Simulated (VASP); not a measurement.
# WS2 in VASP: single point with PBEsol+D3(BJ)

Aim: the single point of WS2 with PBEsol+D3(BJ).

All numbers are computed with VASP 6.6.1; they aren't measurements. Logs are shortened: lines on timing, memory, paths and dates and some standing lists are left out, and cuts for length are marked.

**1. The cell of the first run**

The cell holds a slab with vacuum, 3 atoms: a = 3.217 Å, b = 3.217 Å, c = 25.048 Å, α = 90.00°, β = 90.00°, γ = 120.00°.

**2. Single point, PBEsol+D3(BJ)**

INCAR

```
SYSTEM = WS2
PREC     = Accurate       ! precision mode
ENCUT    = 400            ! plane-wave cutoff, eV
EDIFF    = 1E-6           ! SCF threshold, eV
ISMEAR   = 0              ! smearing method
SIGMA    = 0.04           ! smearing width, eV
LREAL    = .FALSE.        ! projectors in reciprocal space
LASPH    = .TRUE.         ! aspherical terms in the spheres
NELM     = 120            ! most SCF steps
ALGO     = Normal         ! electronic algorithm
ISIF     = 2              ! what is computed and relaxed
LWAVE    = .FALSE.        ! write WAVECAR
LCHARG   = .FALSE.        ! write CHGCAR
LDIPOL   = .TRUE.       
IDIPOL   = 3            
DIPOL    = 0.5 0.5 0.644
GGA      = PS             ! functional
IVDW     = 12             ! dispersion correction
NBANDS   = 20             ! bands
GGA_COMPAT= .FALSE.      
NELMDL   = -8
```

KPOINTS

```
regular mesh
0
G
  12 12 1
  0 0 0
```

POSCAR

```
WS2
1.0
    1.6085196211      2.7860377087      0.0000000000
   -3.2170392422      0.0000000000      0.0000000000
    0.0000000000      0.0000000000     25.0475625863
S W
2 1
Direct
    0.3333333333      0.6666666667      0.5814334291
    0.3333333333      0.6666666667      0.7053981143
    1.0000000000      0.0000000000      0.6442110519
```

Potentials or basis: VASP PAW PBE potentials, release 64 (S, W_sv).

On the command line:

```
$ cat potpaw_PBE.64/S/POTCAR potpaw_PBE.64/W_sv/POTCAR > POTCAR
$ mpirun -np 1 vasp_std > vasp.out
```

OUTCAR:

```text
SYSTEM = WS2
   PREC = Accurate
   ENCUT = 400
   EDIFF = 1E-6
   ISMEAR = 0
   LREAL = .FALSE.
   LASPH = .TRUE.
   NELM = 120
   ISIF = 2
   GGA = PS
   IVDW = 12
   NELMDL = -8
 IVDW          = 12

 ion  position               nearest neighbor table
   1  0.333  0.667  0.581-   3 2.43   3 2.43   3 2.43
   2  0.333  0.667  0.705-   3 2.41   3 2.41   3 2.41
   3  0.000  0.000  0.644-   2 2.41   2 2.41   2 2.41   1 2.43   1 2.43   1 2.43

  LATTYP: Found a hexagonal cell.
 ALAT       =     3.2170392422
 C/A-ratio  =     7.7859052068

  Lattice vectors:

 A1 = (   1.6085196211,   2.7860377087,   0.0000000000)
 A2 = (  -3.2170392422,   0.0000000000,   0.0000000000)
 A3 = (   0.0000000000,   0.0000000000,  25.0475625863)

Analysis of symmetry for initial positions (statically):
=====================================================================
 Subroutine PRICEL returns:
 Original cell was already a primitive cell.

 Routine SETGRP: Setting up the symmetry group for a
 hexagonal supercell.

 Subroutine GETGRP returns: Found  6 space group operations
 (whereof  6 operations were pure point group operations)
 out of a pool of 24 trial point group operations.

The static configuration has the point symmetry C_3v.

Analysis of symmetry for dynamics (positions and initial velocities):
=====================================================================
 Subroutine PRICEL returns:
 Original cell was already a primitive cell.

 Routine SETGRP: Setting up the symmetry group for a
 hexagonal supercell.

 Subroutine GETGRP returns: Found  6 space group operations
 (whereof  6 operations were pure point group operations)
 out of a pool of 24 trial point group operations.

The dynamic configuration has the point symmetry C_3v.

 Subroutine INISYM returns: Found  6 space group operations
 (whereof  6 operations are pure point group operations),
 and found     1 'primitive' translations

----------------------------------------------------------------------------------------

                                     Primitive cell

  volume of cell :     224.4961

  direct lattice vectors                    reciprocal lattice vectors
     1.608519621  2.786037709  0.000000000     0.000000000  0.358932687  0.000000000
    -3.217039242  0.000000000  0.000000000    -0.310844825  0.179466343  0.000000000
     0.000000000  0.000000000 25.047562586     0.000000000  0.000000000  0.039924044

  length of vectors
     3.217039242  3.217039242 25.047562586     0.358932687  0.358932687  0.039924044

  position of ions in fractional coordinates (direct lattice)
     0.333333333  0.666666667  0.581433429
     0.333333333  0.666666667  0.705398114
     0.000000000  0.000000000  0.644211052

  ion indices of the primitive-cell ions
   primitive index   ion index
                 1           1
                 2           2
                 3           3

----------------------------------------------------------------------------------------

 KPOINTS: regular mesh

Automatic generation of k-mesh.
 Grid dimensions read from file:
 generate k-points for:   12   12    1

 Generating k-lattice:

  Cartesian coordinates                     Fractional coordinates (reciprocal lattice)
     0.000000000  0.029911057  0.000000000     0.083333333  0.000000000  0.000000000
    -0.025903735  0.014955529  0.000000000     0.000000000  0.083333333  0.000000000
     0.000000000  0.000000000  0.039924044     0.000000000  0.000000000  1.000000000

  Length of vectors
     0.029911057  0.029911057  0.039924044

  Shift w.r.t. Gamma in fractional coordinates (k-lattice)
     0.000000000  0.000000000  0.000000000

 Subroutine IBZKPT returns following result:
 ===========================================

 Found     19 irreducible k-points:

 Following reciprocal coordinates:
            Coordinates               Weight
  0.000000  0.000000  0.000000      1.000000
  0.083333  0.000000  0.000000      6.000000
  0.166667  0.000000  0.000000      6.000000
  0.250000  0.000000  0.000000      6.000000
  0.333333  0.000000  0.000000      6.000000
  0.416667  0.000000  0.000000      6.000000
[... 11 lines left out ...]
  0.333333  0.250000  0.000000     12.000000
  0.333333  0.333333  0.000000      2.000000
   k-points           NKPTS =     19   k-points in BZ     NKDIM =     19   number of bands    NBANDS=     20
   number of dos      NEDOS =    301   number of ions     NIONS =      3
   total plane-waves  NPLWV =  96768
   dimension x,y,z NGX =    24 NGY =   24 NGZ =  168
   dimension x,y,z NGXF=    48 NGYF=   48 NGZF=  336
   ions per type =               2   1
   NGX,Y,Z   is equivalent  to a cutoff of  12.40, 12.40, 11.15 a.u.
   NGXF,Y,Z  is equivalent  to a cutoff of  24.80, 24.80, 22.30 a.u.
 SYSTEM =  WS2
   PREC   = accura    normal or accurate (medium, high low for compatibility)
   ISTART =      0    job   : 0-new  1-cont  2-samecut
   ICHARG =      2    charge: 1-file 2-atom 10-const
   ISPIN  =      1    spin polarized calculation?
   LNONCOLLINEAR =      F non collinear calculations
   LSORBIT =      F    spin-orbit coupling
   LASPH  =      T    aspherical Exc in radial PAW
   ENCUT  =  400.0 eV  29.40 Ry    5.42 a.u.   5.25  5.25 40.85*2*pi/ulx,y,z
   NELM   =    120;   NELMIN=  2; NELMDL= -8     # of ELM steps
   EDIFF  = 0.1E-05   stopping-criterion for ELM
   LREAL  =      F    real-space projection
   EDIFFG = 0.1E-04   stopping-criterion for IOM
   NSW    =      0    number of steps for IOM
   IBRION =     -1    ionic relax: 0-MD 1-quasi-New 2-CG
   NFREE  =      0    steps in history (QN), initial steepest desc. (CG)
   ISIF   =      2    stress and relaxation
   ISYM   =      2    0-nonsym 1-usesym 2-fastsym
   POTIM  = 0.5000    time-step for ionic-motion
   TEBEG  =    0.0;   TEEND  =   0.0 temperature during run
   PSTRESS=    0.0 pullay stress
   NELECT =      26.0000    total number of electrons
   NUPDOWN=      -1.0000    fix difference up-down
   EMIN   =  10.00;   EMAX   =-10.00  energy-range for DOS
   EFERMI =   0.00;   METHOD = LEGACY
   ISMEAR =     0;   SIGMA  =   0.04  broadening in eV -4-tet -1-fermi 0-gaus
   EFERMI_NEDOS =   21; number of points for ismear=-14 and -15
   IALGO  =     38    algorithm
   IMIX   =      4    mixing-type and parameters
     AMIX     =   0.40;   BMIX     =  1.00
     AMIX_MAG =   1.60;   BMIX_MAG =  1.00
  volume/ion in A,a.u.               =      74.83       504.99
  Fermi-wavevector in a.u.,A,eV,Ry     =   0.797988  1.507979  8.663983  0.636785
  Thomas-Fermi vector in A             =   1.904812
   LORBIT       =      0    0 simple, 1 ext, 2 COOP (PROOUT), +10 PAW based schemes
   GGA     = PS    functional components
   LHFCALC =     F    Hartree Fock is set to
   AEXX    =    0.0000 exact exchange contribution
   IVDW    =    12    specifies the selected vdW correction
   LEPSILON=     F    determine dielectric tensor
   LRPA    =     F    only Hartree local field effects (RPA)
 non-spin polarized calculation
 Gauss-broadening in eV      SIGMA  =   0.04
  energy-cutoff  :      400.00
  volume of cell :      224.50
 maximum number of plane-waves:      4108
 NGX is ok and might be reduce to    24
   NGX = 11   NGY = 11   NGZ = 81

 dipolmoment           0.000000      0.000000     -0.000730 electrons x Angstroem

 number of electron      26.0000009 magnetization

 dipolmoment           0.000000      0.000000      0.001085 electrons x Angstroem

 Free energy of the ion-electron system (eV)
  ---------------------------------------------------
  ext. energy  EPLUGINS =         0.00000000
  ---------------------------------------------------
  free energy    TOTEN  =       -25.19224229 eV

  energy without entropy =      -25.19224229  energy(sigma->0) =      -25.19224229

 E-fermi :  -2.3699     XC(G=0):  -3.0654

 val. band max:       -2.6994588972   @ k =   0.0000   0.0000   0.0000
 cond. band min:      -1.1623457407   @ k =   0.3333   0.3333   0.0000
 fundamental gap:      1.5371131564
 Fermi energy:        -2.3698896274

 k-point     1 :       0.0000    0.0000    0.0000
  band No.  band energies     occupation
      1     -76.8103      2.00000
      2     -41.0283      2.00000
      3     -40.9096      2.00000
      4     -40.9096      2.00000
      5     -17.4525      2.00000
      6     -15.7738      2.00000
[... 12 lines left out ...]
     19       2.7049      0.00000
     20       2.7977      0.00000

 k-point     2 :       0.0833    0.0000    0.0000
  band No.  band energies     occupation
      1     -76.8093      2.00000
      2     -41.0246      2.00000
      3     -40.9302      2.00000
      4     -40.9144      2.00000
      5     -17.3418      2.00000
      6     -15.7349      2.00000
[... 12 lines left out ...]
     19       2.8398      0.00000
     20       3.0359      0.00000

 k-point     3 :       0.1667    0.0000    0.0000
  band No.  band energies     occupation
      1     -76.8067      2.00000
      2     -41.0146      2.00000
      3     -40.9859      2.00000
      4     -40.9275      2.00000
      5     -17.0269      2.00000
      6     -15.6243      2.00000
[... 12 lines left out ...]
     19       3.2297      0.00000
     20       3.6312      0.00000

 k-point     4 :       0.2500    0.0000    0.0000
  band No.  band energies     occupation
      1     -76.8031      2.00000
      2     -41.0611      2.00000
      3     -41.0009      2.00000
      4     -40.9452      2.00000
      5     -16.5603      2.00000
      6     -15.4621      2.00000
[... 314 lines left out ...]
 k-point    18 :       0.3333    0.2500    0.0000
  band No.  band energies     occupation
      1     -76.7946      2.00000
      2     -41.1573      2.00000
      3     -41.0671      2.00000
      4     -40.9684      2.00000
      5     -15.2129      2.00000
      6     -14.9662      2.00000
[... 12 lines left out ...]
     19       4.8794      0.00000
     20       6.3143      0.00000

 k-point    19 :       0.3333    0.3333    0.0000
  band No.  band energies     occupation
      1     -76.7941      2.00000
      2     -41.1342      2.00000
      3     -41.1028      2.00000
      4     -40.9666      2.00000
      5     -15.1284      2.00000
      6     -14.9253      2.00000
[... 12 lines left out ...]
     19       4.1697      0.00000
     20       6.5263      0.00000

------------------------ aborting loop because EDIFF is reached ----------------------------------------

 vacuum level on the upper side and lower side of the slab       (xc-potential included)         0.002        -0.019

 Edisp (eV)   -0.71468

 E8    (eV) :    -0.4817

  FORCE on cell =-STRESS in cart. coord.  units (eV):
  Direction    XX          YY          ZZ          XY          YZ          ZX
  --------------------------------------------------------------------------------------
  -------------------------------------------------------------------------------------
  Total      -3.07677    -3.07677    -0.78065     0.00000     0.00000     0.00000
  in kB     -21.95823   -21.95823    -5.57132     0.00000     0.00000     0.00000
  external pressure =      -16.50 kB  Pullay stress =        0.00 kB

 VOLUME and BASIS-vectors are now :
 -----------------------------------------------------------------------------
  energy-cutoff  :      400.00
  volume of cell :      224.50
      direct lattice vectors                 reciprocal lattice vectors
     1.608519621  2.786037709  0.000000000     0.000000000  0.358932687  0.000000000
    -3.217039242  0.000000000  0.000000000    -0.310844825  0.179466343  0.000000000
     0.000000000  0.000000000 25.047562586     0.000000000  0.000000000  0.039924044

 POSITION                                       TOTAL-FORCE (eV/Angst)
 -----------------------------------------------------------------------------------
     -1.60852      0.92868     14.56349        -0.000000     -0.000000      0.549126
     -1.60852      0.92868     17.66850        -0.000000      0.000000      0.071210
      0.00000      0.00000     16.13592         0.000000      0.000000     -0.620335
 -----------------------------------------------------------------------------------
    total drift:                                0.000000      0.000000      0.000185

  FREE ENERGIE OF THE ION-ELECTRON SYSTEM (eV)
  ---------------------------------------------------
  free  energy   TOTEN  =       -25.9069262721 eV

  energy  without entropy=      -25.9069262721  energy(sigma->0) =      -25.90692627

 vacuum level on the upper side and lower side of the slab         2.974         2.952
```

Run time: 94 s. Hardware: 1 thread of Intel Xeon 8481C, shared host; peak memory 0.33 GiB.

What came out:

- Free energy: -25.9069 eV
- Largest force: 0.620 eV/Å
- Band gap on the k mesh: 1.54 eV (least direct gap 1.66 eV)
- Dispersion energy per atom: -0.238 eV

Forces in eV/Å, atoms in the order of the input:
```
S    0.000  0.000  0.549
S    0.000  0.000  0.071
W    0.000  0.000 -0.620
```

Levels at points of the mesh, in eV from the valence-band top:
```tsv
k point	band 11	band 12	band 13	band 14	band 15	band 16
(0.00, 0.00, 0.00)	-1.80	-1.80	0.00	2.69	2.69	2.95
(0.50, 0.00, 0.00)	-2.11	-1.45	-1.00	2.59	3.07	3.91
```

Caveat: the PAW data sets were made with another functional, which shifts forces and pressure a little; spin-orbit coupling is left out, which moves the levels of the heavy elements.
